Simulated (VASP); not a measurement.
# NaCl (Fm-3m) in VASP: further runs, part 2 of 2

VASP 6.6.1.

### Step 3. Single point, PBEsol+D3(BJ)

This run uses another cell than the first one, of 15.43 Å³/atom.

Contents of INCAR:

```
PREC = Accurate
ENCUT = 500
EDIFF = 1E-6
ISMEAR = 0
SIGMA = 0.02
LREAL = False
LASPH = True
NELM = 120
ALGO = Normal
ISIF = 2
LWAVE = False
LCHARG = False
GGA = PS
IVDW = 12
NBANDS = 14
GGA_COMPAT = False
```

Contents of KPOINTS:

```
Automatic mesh
0
Gamma
  12 12 12
```

Contents of POSCAR:

```
NaCl
1.0
    0.0000000000      2.4896329083      2.4896329083
    2.4896329083      0.0000000000      2.4896329083
    2.4896329083      2.4896329083      0.0000000000
Na Cl
1 1
Direct
    0.0000000000      0.0000000000      0.0000000000
    0.5000000000      0.5000000000      0.5000000000
```

Potentials or basis: VASP PAW PBE potentials, release 64 (Na_pv, Cl).

On the command line:

```console
$ cat potpaw_PBE.64/Na_pv/POTCAR potpaw_PBE.64/Cl/POTCAR > POTCAR
$ mpirun -np 1 vasp_std > vasp.out
```

OUTCAR:

```text
PREC = Accurate
   ENCUT = 500
   EDIFF = 1E-6
   ISMEAR = 0
   LREAL = False
   LASPH = True
   NELM = 120
   ISIF = 2
   GGA = PS
   IVDW = 12
 IVDW          = 12

 ion  position               nearest neighbor table
   1  0.000  0.000  0.000-   2 2.49   2 2.49   2 2.49   2 2.49   2 2.49   2 2.49
   2  0.500  0.500  0.500-   1 2.49   1 2.49   1 2.49   1 2.49   1 2.49   1 2.49

  LATTYP: Found a face centered cubic cell.
 ALAT       =     4.9792658166

  Lattice vectors:

 A1 = (   0.0000000000,   2.4896329083,   2.4896329083)
 A2 = (   2.4896329083,   0.0000000000,   2.4896329083)
 A3 = (   2.4896329083,   2.4896329083,   0.0000000000)
[... 594 lines left out ...]

 Edisp (eV)   -0.56336

 E8    (eV) :    -0.3627

  FORCE on cell =-STRESS in cart. coord.  units (eV):
  Direction    XX          YY          ZZ          XY          YZ          ZX
  --------------------------------------------------------------------------------------
  -------------------------------------------------------------------------------------
  Total       3.52881     3.52881     3.52881    -0.00000    -0.00000     0.00000
  in kB     183.19067   183.19067   183.19067    -0.00000    -0.00000     0.00000
  external pressure =      183.19 kB  Pullay stress =        0.00 kB

 VOLUME and BASIS-vectors are now :
 -----------------------------------------------------------------------------
  energy-cutoff  :      500.00
  volume of cell :       30.86
      direct lattice vectors                 reciprocal lattice vectors
     0.000000000  2.489632908  2.489632908    -0.200832821  0.200832821  0.200832821
     2.489632908  0.000000000  2.489632908     0.200832821 -0.200832821  0.200832821
     2.489632908  2.489632908  0.000000000     0.200832821  0.200832821 -0.200832821

 POSITION                                       TOTAL-FORCE (eV/Angst)
 -----------------------------------------------------------------------------------
      0.00000      0.00000      0.00000        -0.000000     -0.000000     -0.000000
      2.48963      2.48963      2.48963         0.000000      0.000000      0.000000
 -----------------------------------------------------------------------------------
    total drift:                                0.000000      0.000000      0.000000

  FREE ENERGIE OF THE ION-ELECTRON SYSTEM (eV)
  ---------------------------------------------------
  free  energy   TOTEN  =        -6.9340461472 eV

  energy  without entropy=       -6.9340461472  energy(sigma->0) =       -6.93404615
```

OSZICAR:

```text
N       E                     dE             d eps       ncg     rms          rms(c)
DAV:   1     0.100161938488E+03    0.10016E+03   -0.70743E+03  2022   0.110E+03
DAV:   2    -0.329062657773E+00   -0.10049E+03   -0.94098E+02  2260   0.300E+02
DAV:   3    -0.645806571945E+01   -0.61290E+01   -0.61017E+01  2598   0.671E+01
DAV:   4    -0.653515453334E+01   -0.77089E-01   -0.77064E-01  2310   0.797E+00
DAV:   5    -0.653660194158E+01   -0.14474E-02   -0.14473E-02  2600   0.111E+00    0.249E+00
DAV:   6    -0.638773142010E+01    0.14887E+00   -0.19343E-01  2702   0.427E+00    0.179E+00
DAV:   7    -0.636988185499E+01    0.17850E-01   -0.66776E-02  2960   0.218E+00    0.112E+00
DAV:   8    -0.637076018367E+01   -0.87833E-03   -0.47947E-03  2292   0.764E-01    0.277E-01
DAV:   9    -0.637066820545E+01    0.91978E-04   -0.17097E-04  2538   0.158E-01    0.789E-02
DAV:  10    -0.637068258094E+01   -0.14375E-04   -0.37588E-05  2442   0.917E-02    0.606E-03
DAV:  11    -0.637068262119E+01   -0.40245E-07   -0.41856E-06  2628   0.263E-02
   1 F= -.69340461E+01 E0= -.69340461E+01  d E =-.254730E-15
```

Wall time 13 s (1 thread of Intel Xeon 8481C, shared host); peak memory 0.17 GiB.

What came out:

- Free energy: -6.9340 eV
- Pressure: 18.3 GPa
- Band gap on the k mesh: 6.77 eV
- Dispersion energy per atom: -0.282 eV

Caveat: the cell stands under pressure; the PAW data sets were made with another functional, which shifts forces and pressure a little.

### Step 4. Single point, PBEsol+D3(BJ)

This run uses another cell than the first one, of 22.19 Å³/atom.

Contents of INCAR:

```
  ALGO = Normal
  EDIFF = 1E-6
  ENCUT = 500
  GGA = PS
  GGA_COMPAT = F
  ISIF = 2
  ISMEAR = 0
  IVDW = 12
  LASPH = T
  LCHARG = F
  LREAL = F
  LWAVE = F
  NBANDS = 14
  NELM = 120
  PREC = Accurate
  SIGMA = 0.1
```

Contents of KPOINTS:

```
k-points
0
Gamma
  6 6 6
```

Contents of POSCAR:

```
NaCl
1.0
    0.0000000000      2.8100000000      2.8100000000
    2.8100000000      0.0000000000      2.8100000000
    2.8100000000      2.8100000000      0.0000000000
Na Cl
1 1
Direct
    0.0000000000      0.0000000000      0.0000000000
    0.5000000000      0.5000000000      0.5000000000
```

Potentials or basis: VASP PAW PBE potentials, release 64 (Na_pv, Cl).

On the command line:

```console
$ cat potpaw_PBE.64/Na_pv/POTCAR potpaw_PBE.64/Cl/POTCAR > POTCAR
$ mpirun -np 1 vasp_std > vasp.out
```

OUTCAR:

```text
EDIFF = 1E-6
   ENCUT = 500
   GGA = PS
   ISIF = 2
   ISMEAR = 0
   IVDW = 12
   LASPH = T
   LREAL = F
   NELM = 120
   PREC = Accurate
 IVDW          = 12

 ion  position               nearest neighbor table
   1  0.000  0.000  0.000-
   2  0.500  0.500  0.500-

  LATTYP: Found a face centered cubic cell.
 ALAT       =     5.6200000000

  Lattice vectors:

 A1 = (   0.0000000000,   2.8100000000,   2.8100000000)
[... 446 lines left out ...]
     14      15.5921      0.00000

------------------------ aborting loop because EDIFF is reached ----------------------------------------

 Edisp (eV)   -0.38732

 E8    (eV) :    -0.2488

  FORCE on cell =-STRESS in cart. coord.  units (eV):
  Direction    XX          YY          ZZ          XY          YZ          ZX
  --------------------------------------------------------------------------------------
  -------------------------------------------------------------------------------------
  Total      -0.46667    -0.46667    -0.46667     0.00000    -0.00000     0.00000
  in kB     -16.84884   -16.84884   -16.84884     0.00000    -0.00000     0.00000
  external pressure =      -16.85 kB  Pullay stress =        0.00 kB

 VOLUME and BASIS-vectors are now :
 -----------------------------------------------------------------------------
  energy-cutoff  :      500.00
  volume of cell :       44.38
      direct lattice vectors                 reciprocal lattice vectors
     0.000000000  2.810000000  2.810000000    -0.177935943  0.177935943  0.177935943
     2.810000000  0.000000000  2.810000000     0.177935943 -0.177935943  0.177935943
     2.810000000  2.810000000  0.000000000     0.177935943  0.177935943 -0.177935943

 POSITION                                       TOTAL-FORCE (eV/Angst)
 -----------------------------------------------------------------------------------
      0.00000      0.00000      0.00000         0.000000      0.000000      0.000000
      2.81000      2.81000      2.81000        -0.000000     -0.000000     -0.000000
 -----------------------------------------------------------------------------------
    total drift:                               -0.000000      0.000000      0.000000

  FREE ENERGIE OF THE ION-ELECTRON SYSTEM (eV)
  ---------------------------------------------------
  free  energy   TOTEN  =        -7.3853730389 eV

  energy  without entropy=       -7.3853730389  energy(sigma->0) =       -7.38537304
```

stdout:

```text
POSCAR found type information on POSCAR NaCl
 POSCAR found :  2 types and       2 ions
 scaLAPACK will be used
 -----------------------------------------------------------------------------
|                                                                             |
|                                                                             |
|     You enforced a specific xc type in the INCAR file but a different       |
|     I HOPE YOU KNOW WHAT YOU ARE DOING!                                     |
|                                                                             |
 -----------------------------------------------------------------------------

 LDA part: xc-table for (Slater+PW92), standard interpolation
 POSCAR, INCAR and KPOINTS ok, starting setup
 FFT: planning ... GRIDC
 FFT: planning ... GRID_SOFT
 FFT: planning ... GRID
 WAVECAR not read
 entering main loop
```

Wall time 9 s (1 thread of Intel Xeon 8481C, shared host); peak memory 0.17 GiB.

Results:

| Item | Value |
| --- | --- |
| Free energy | -7.3854 eV |
| Pressure | -1.7 GPa |
| Band gap on the k mesh | 4.97 eV |
| Dispersion energy per atom | -0.194 eV |

Caveat: the PAW data sets were made with another functional, which shifts forces and pressure a little.

### Step 5. The runs side by side

| cell | k mesh | smearing | gap on the mesh (eV) | pressure (GPa) |
| --- | --- | --- | --- | --- |
| a = 3.409 Å, angles 60.0°, 2 atoms | 12 × 12 × 12 | gaussian 0.02 eV | 6.82 | 30.5 |
| a = 3.521 Å, angles 60.0°, 2 atoms | 12 × 12 × 12 | gaussian 0.02 eV | 6.77 | 18.3 |
| a = 3.974 Å, angles 60.0°, 2 atoms | 6 × 6 × 6 | gaussian 0.1 eV | 4.97 | -1.7 |

Alike in all rows: task single point; level PBEsol+D3(BJ); potentials or basis VASP PAW PBE potentials, release 64 (Na_pv, Cl); no spin polarisation; cutoff (eV) 500.

Caveats: the PAW data sets were made with another functional, which shifts forces and pressure a little; the cell stands under pressure (at least some runs).

Total energies depend on the potentials used, so only differences within one code and one set of settings carry meaning.
